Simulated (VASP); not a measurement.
# Si12N16O (a cell with a defect) in VASP: notebook

The runs below take Si12N16O (a cell with a defect) through single point, with PBE.

All numbers are computed with VASP 6.6.1; they aren't measurements. Logs are shortened: lines on timing, memory, paths and dates and some standing lists are left out, and cuts for length are marked.

## 1. The cell of the first run

The cell holds a defect, 29 atoms: a = 7.663 Å, b = 7.663 Å, c = 5.852 Å, α = 90.00°, β = 90.00°, γ = 120.00°.

## 2. Single point, PBE

Contents of INCAR:

```
PREC     = Accurate       # precision mode
ENCUT    = 520            # plane-wave cutoff, eV
EDIFF    = 1E-6           # SCF threshold, eV
ISMEAR   = -1             # smearing method
SIGMA    = 0.01           # smearing width, eV
LREAL    = Auto         
LASPH    = True           # aspherical terms in the spheres
NELM     = 120            # most SCF steps
ALGO     = Normal         # electronic algorithm
ISIF     = 2              # what is computed and relaxed
LWAVE    = False          # write WAVECAR
LCHARG   = False          # write CHGCAR
GGA      = PE             # functional
NBANDS   = 87             # bands
GGA_COMPAT= False        
ISYM     = -1
```

Contents of KPOINTS:

```
explicit points
1
Reciprocal
  0.25000000   0.25000000   0.25000000 1
```

Contents of POSCAR:

```
Si12N16O
1.0
    7.6633883300      0.0000000000      0.0000000000
   -3.8316941700      6.6366889800      0.0000000000
    0.0000000000      0.0000000000      5.8522780000
Si N O
12 16 1
Direct
    0.2363852721      0.8278029530      0.3706841078
    0.4069742096      0.2314579272      0.1218473229
    0.8284786399      0.5926692528      0.1234458748
    0.1805632609      0.4103302795      0.3699267780
    0.5929639854      0.7616278855      0.3702723902
    0.7776404313      0.1832427710      0.1312741134
    0.2374518862      0.8243906157      0.8706587879
    0.4069441516      0.2315401988      0.6219968246
    0.8283533639      0.5928965169      0.6201266874
    0.1829551111      0.4123409651      0.8700000638
    0.6127216146      0.7645763995      0.8703300062
    0.7773436820      0.1833745202      0.6109039205
    0.3364281802      0.6694469069      0.3678772601
    0.6682548532      0.3313651665      0.1254245259
    0.9735588003      0.6725143672      0.3719028268
    0.3066111027      0.9706965998      0.1199947490
    0.6547776298      0.6760378917      0.1279271219
    0.3257314241      0.2934156972      0.3717451132
    0.0368148026      0.3414360423      0.1205374920
    0.7105130218      0.0280464539      0.3708369453
    0.3467026872      0.6723744857      0.8679548645
    0.6682294739      0.3316900036      0.6213762864
    0.9722673262      0.6686292080      0.8718318901
    0.3069918347      0.9708504841      0.6220824261
    0.6552214506      0.6767177973      0.6131607633
    0.3325278713      0.2996188720      0.8717459948
    0.0366228714      0.3410421908      0.6191735687
    0.7155925059      0.0421388649      0.8708039746
   -0.1282904789     -0.0236612667     -0.1286653600
```

Potentials or basis: VASP PAW PBE potentials, release 64 (Si, N, O).

Started as:

```bash
cat potpaw_PBE.64/Si/POTCAR potpaw_PBE.64/N/POTCAR potpaw_PBE.64/O/POTCAR > POTCAR
mpirun -np 1 vasp_std > vasp.out
```

OUTCAR:

```text
PREC = Accurate
   ENCUT = 520
   EDIFF = 1E-6
   ISMEAR = -1
   LREAL = Auto
   LASPH = True
   NELM = 120
   ISIF = 2
   GGA = PE
   ISYM = -1

 ion  position               nearest neighbor table
   1  0.236  0.828  0.371-  13 1.73  16 1.75  24 1.75  15 1.75   7 2.93   7 2.93   4 3.01   5 3.02
                             2 3.06   8 3.07   3 3.08   9 3.09
   2  0.407  0.231  0.122-  26 1.74  18 1.75  16 1.75  14 1.75   8 2.93   8 2.93   3 3.03   6 3.04
                             1 3.06   4 3.06  10 3.07   7 3.09
   3  0.828  0.593  0.123-  17 1.74  15 1.74  14 1.75  23 1.75   9 2.91   9 2.95   6 2.96  11 2.97
                             2 3.03   5 3.06   1 3.08   7 3.10
   4  0.181  0.410  0.370-  13 1.73  18 1.74  27 1.74  19 1.74  10 2.93  10 2.93   5 2.95   1 3.01
                             6 3.02  12 3.03   2 3.06   8 3.07
   5  0.593  0.762  0.370-  13 1.72  17 1.73  25 1.73  20 1.77  11 2.93  11 2.93   4 2.95   1 3.02
                             3 3.06   9 3.07   6 3.13  12 3.14
   6  0.778  0.183  0.131-  14 1.72  19 1.74  20 1.74  28 1.79  29 2.55  12 2.81   3 2.96   4 3.02
                             2 3.04  12 3.05  10 3.10   5 3.13
   7  0.237  0.824  0.871-  21 1.74  24 1.75  16 1.75  23 1.77   1 2.93   1 2.93  10 2.97   8 3.08
                             2 3.09   9 3.09   3 3.10  11 3.13
   8  0.407  0.232  0.622-  26 1.74  24 1.75  18 1.75  22 1.75   2 2.93   2 2.93   9 3.03  12 3.04
                            10 3.06   1 3.07   4 3.07   7 3.08
   9  0.828  0.593  0.620-  25 1.74  15 1.74  22 1.75  23 1.76   3 2.91   3 2.95  12 2.96  11 2.96
                             8 3.03   5 3.07   1 3.09   7 3.09
  10  0.183  0.412  0.870-  21 1.75  26 1.75  19 1.76  27 1.76   4 2.93   4 2.93   7 2.97  11 3.04
                             8 3.06   2 3.07  12 3.10   6 3.10
  11  0.613  0.765  0.870-  25 1.74  17 1.75  21 1.79  29 1.83  28 1.86   5 2.93   5 2.93   9 2.96
                             3 2.97  10 3.04   7 3.13
  12  0.777  0.183  0.611-  22 1.72  27 1.73  20 1.74  28 1.79  29 2.55   6 2.81   9 2.96   4 3.03
                             8 3.04   6 3.05  10 3.10   5 3.14
  13  0.336  0.669  0.368-   5 1.72   1 1.73   4 1.73
  14  0.668  0.331  0.125-   6 1.72   3 1.75   2 1.75
  15  0.974  0.673  0.372-   9 1.74   3 1.74   1 1.75
  16  0.307  0.971  0.120-   2 1.75   1 1.75   7 1.75
  17  0.655  0.676  0.128-   5 1.73   3 1.74  11 1.75
  18  0.326  0.293  0.372-   4 1.74   2 1.75   8 1.75
  19  0.037  0.341  0.121-   6 1.74   4 1.74  10 1.76
  20  0.711  0.028  0.371-   6 1.74  12 1.74   5 1.77
  21  0.347  0.672  0.868-   7 1.74  10 1.75  11 1.79
  22  0.668  0.332  0.621-  12 1.72   9 1.75   8 1.75
  23  0.972  0.669  0.872-   3 1.75   9 1.76   7 1.77
  24  0.307  0.971  0.622-   8 1.75   7 1.75   1 1.75
  25  0.655  0.677  0.613-   5 1.73   9 1.74  11 1.74
  26  0.333  0.300  0.872-   8 1.74   2 1.74  10 1.75
  27  0.037  0.341  0.619-  12 1.73   4 1.74  10 1.76
  28  0.716  0.042  0.871-  29 1.51  12 1.79   6 1.79  11 1.86
  29  0.872  0.976  0.871-  28 1.51  11 1.83   6 2.55  12 2.55

IMPORTANT INFORMATION: All symmetrisations will be switched off!
NOSYMM: (Re-)initialisation of all symmetry stuff for point group C_1.

----------------------------------------------------------------------------------------

                                     Primitive cell

  volume of cell :     297.6441

  direct lattice vectors                    reciprocal lattice vectors
     7.663388330  0.000000000  0.000000000     0.130490582  0.075338772  0.000000000
    -3.831694170  6.636688980  0.000000000     0.000000000  0.150677545  0.000000000
     0.000000000  0.000000000  5.852278000     0.000000000  0.000000000  0.170873632

  length of vectors
     7.663388330  7.663388339  5.852278000     0.150677545  0.150677545  0.170873632

  position of ions in fractional coordinates (direct lattice)
     0.236385272  0.827802953  0.370684108
     0.406974210  0.231457927  0.121847323
     0.828478640  0.592669253  0.123445875
     0.180563261  0.410330280  0.369926778
     0.592963985  0.761627885  0.370272390
     0.777640431  0.183242771  0.131274113
[... 21 lines left out ...]
     0.715592506  0.042138865  0.870803975
     0.871709521  0.976338733  0.871334640

  ion indices of the primitive-cell ions
   primitive index   ion index
                 1           1
                 2           2
                 3           3
                 4           4
                 5           5
                 6           6
[... 21 lines left out ...]
                28          28
                29          29

----------------------------------------------------------------------------------------

 KPOINTS: explicit points

Read explicit list of k-points.

 Found      1 k-points:

 Following reciprocal coordinates:
            Coordinates               Weight
  0.250000  0.250000  0.250000      1.000000
   k-points           NKPTS =      1   k-points in BZ     NKDIM =      1   number of bands    NBANDS=     87
   number of dos      NEDOS =    301   number of ions     NIONS =     29
   total plane-waves  NPLWV = 172800
   dimension x,y,z NGX =    60 NGY =   60 NGZ =   48
   dimension x,y,z NGXF=   120 NGYF=  120 NGZF=   96
   ions per type =              12  16   1
   NGX,Y,Z   is equivalent  to a cutoff of  13.02, 13.02, 13.64 a.u.
   NGXF,Y,Z  is equivalent  to a cutoff of  26.03, 26.03, 27.27 a.u.
 SYSTEM =  unknown system
   PREC   = accura    normal or accurate (medium, high low for compatibility)
   ISTART =      0    job   : 0-new  1-cont  2-samecut
   ICHARG =      2    charge: 1-file 2-atom 10-const
   ISPIN  =      1    spin polarized calculation?
   LNONCOLLINEAR =      F non collinear calculations
   LSORBIT =      F    spin-orbit coupling
   LASPH  =      T    aspherical Exc in radial PAW
   ENCUT  =  520.0 eV  38.22 Ry    6.18 a.u.  14.25 14.25 10.88*2*pi/ulx,y,z
   NELM   =    120;   NELMIN=  2; NELMDL= -5     # of ELM steps
   EDIFF  = 0.1E-05   stopping-criterion for ELM
   LREAL  =      T    real-space projection
   EDIFFG = 0.1E-04   stopping-criterion for IOM
   NSW    =      0    number of steps for IOM
   IBRION =     -1    ionic relax: 0-MD 1-quasi-New 2-CG
   NFREE  =      0    steps in history (QN), initial steepest desc. (CG)
   ISIF   =      2    stress and relaxation
   ISYM   =     -1    0-nonsym 1-usesym 2-fastsym
   POTIM  = 0.5000    time-step for ionic-motion
   TEBEG  =    0.0;   TEEND  =   0.0 temperature during run
   PSTRESS=    0.0 pullay stress
   NELECT =     134.0000    total number of electrons
   NUPDOWN=      -1.0000    fix difference up-down
   EMIN   =  10.00;   EMAX   =-10.00  energy-range for DOS
   EFERMI =   0.00;   METHOD = LEGACY
   ISMEAR =    -1;   SIGMA  =   0.01  broadening in eV -4-tet -1-fermi 0-gaus
   EFERMI_NEDOS =   21; number of points for ismear=-14 and -15
   IALGO  =     38    algorithm
   IMIX   =      4    mixing-type and parameters
     AMIX     =   0.40;   BMIX     =  1.00
     AMIX_MAG =   1.60;   BMIX_MAG =  1.00
  volume/ion in A,a.u.               =      10.26        69.26
  Fermi-wavevector in a.u.,A,eV,Ry     =   1.254712  2.371062 21.419678  1.574302
  Thomas-Fermi vector in A             =   2.388504
   LORBIT       =      0    0 simple, 1 ext, 2 COOP (PROOUT), +10 PAW based schemes
   GGA     = PE    functional components
   LHFCALC =     F    Hartree Fock is set to
   AEXX    =    0.0000 exact exchange contribution
   IVDW    =     0    specifies the selected vdW correction
   LEPSILON=     F    determine dielectric tensor
   LRPA    =     F    only Hartree local field effects (RPA)
 non-spin polarized calculation
  energy-cutoff  :      520.00
  volume of cell :      297.64
 maximum number of plane-waves:      8005
 NGX is ok and might be reduce to    56
   NGX = 29   NGY = 29   NGZ = 21

 number of electron     134.0000006 magnetization

 Free energy of the ion-electron system (eV)
  ---------------------------------------------------
  ext. energy  EPLUGINS =         0.00000000
  ---------------------------------------------------
  free energy    TOTEN  =      -232.57467335 eV

  energy without entropy =     -232.57467335  energy(sigma->0) =     -232.57467335

 E-fermi :   6.6674     XC(G=0): -10.9015

 val. band max:        6.4268870038   @ k =   0.2500   0.2500   0.2500
 cond. band min:      10.7445091719   @ k =   0.2500   0.2500   0.2500
 fundamental gap:      4.3176221681
 Fermi energy:         6.6673874490

 k-point     1 :       0.2500    0.2500    0.2500
  band No.  band energies     occupation
      1     -14.2497      2.00000
      2     -10.7469      2.00000
      3     -10.3078      2.00000
      4     -10.0514      2.00000
      5      -9.5319      2.00000
      6      -9.2394      2.00000
[... 71 lines left out ...]
     78      12.9368      0.00000
     79      13.0364      0.00000
 [bands above 79 left out]

------------------------ aborting loop because EDIFF is reached ----------------------------------------

  FORCE on cell =-STRESS in cart. coord.  units (eV):
  Direction    XX          YY          ZZ          XY          YZ          ZX
  --------------------------------------------------------------------------------------
  -------------------------------------------------------------------------------------
  Total        0.3231265      6.9615107      3.5013665     -2.5527868     -0.7184026     -0.9615621
  in kB        1.7393458     37.4728590     18.8473765    -13.7413020     -3.8670628     -5.1759572
  external PRESSURE =      19.3531937 kB  Pullay stress =       0.0000000 kB

 VOLUME and BASIS-vectors are now :
 -----------------------------------------------------------------------------
  energy-cutoff  :      520.00
  volume of cell :      297.64
      direct lattice vectors                 reciprocal lattice vectors
     7.663388330  0.000000000  0.000000000     0.130490582  0.075338772  0.000000000
    -3.831694170  6.636688980  0.000000000     0.000000000  0.150677545  0.000000000
     0.000000000  0.000000000  5.852278000     0.000000000  0.000000000  0.170873632

 POSITION                                       TOTAL-FORCE (eV/Angst)
 -----------------------------------------------------------------------------------
     -1.36038      5.49387      2.16935        -0.005595     -0.007218      0.001073
      2.23193      1.53611      0.71308         0.002701     -0.006421     -0.006594
      4.07803      3.93336      0.72244        -0.005099     -0.004702     -0.003356
     -0.18853      2.72323      2.16491         0.003633     -0.000487      0.005456
      1.62579      5.05469      2.16694        -0.006423      0.000681      0.002696
      5.25723      1.21613      0.76825        -0.002300      0.001223     -0.008511
[... 21 lines left out ...]
      5.32240      0.27966      5.09619        -0.149734      0.058825      0.006562
      2.93922      6.47966      5.09929         0.197555     -0.021014     -0.003887
 -----------------------------------------------------------------------------------
    total drift:                                0.000096      0.012439      0.002361

  FREE ENERGIE OF THE ION-ELECTRON SYSTEM (eV)
  ---------------------------------------------------
  free  energy   TOTEN  =      -232.5746733523 eV

  energy  without entropy=     -232.5746733523  energy(sigma->0) =     -232.57467335
```

Wall time 2.7 min (1 thread of AMD EPYC, shared host); peak memory 0.37 GiB.

What came out:

| Quantity | Value |
| --- | --- |
| Free energy | -232.5747 eV |
| Pressure | 1.9 GPa |
| Largest force | 0.199 eV/Å |

Forces in eV/Å, atoms in the order of the input:
```
Si  -0.006 -0.007  0.001
Si   0.003 -0.006 -0.007
Si  -0.005 -0.005 -0.003
Si   0.004  0.000  0.005
Si  -0.006  0.001  0.003
Si  -0.002  0.001 -0.009
Si  -0.007  0.002  0.000
Si   0.002 -0.006 -0.002
Si  -0.002 -0.005 -0.001
Si   0.004 -0.007  0.001
Si  -0.038 -0.048  0.002
Si  -0.002 -0.002 -0.002
N    0.001  0.004  0.001
N   -0.004  0.005  0.002
N    0.005  0.007  0.002
N   -0.002  0.004  0.002
N    0.004  0.013 -0.004
N   -0.003  0.005  0.004
N   -0.001 -0.005 -0.002
N    0.000 -0.013  0.001
N    0.005  0.003 -0.001
N   -0.004  0.002  0.003
N    0.001  0.004  0.001
N   -0.002  0.003 -0.002
N    0.005  0.013  0.000
N   -0.001  0.002  0.005
N    0.002 -0.002 -0.001
N   -0.150  0.059  0.007
O    0.198 -0.021 -0.004
```

Stress tensor (GPa, compression positive):
```
 0.17 -1.37 -0.52
-1.37  3.75 -0.39
-0.52 -0.39  1.88
```

[end of part 1 of 2]
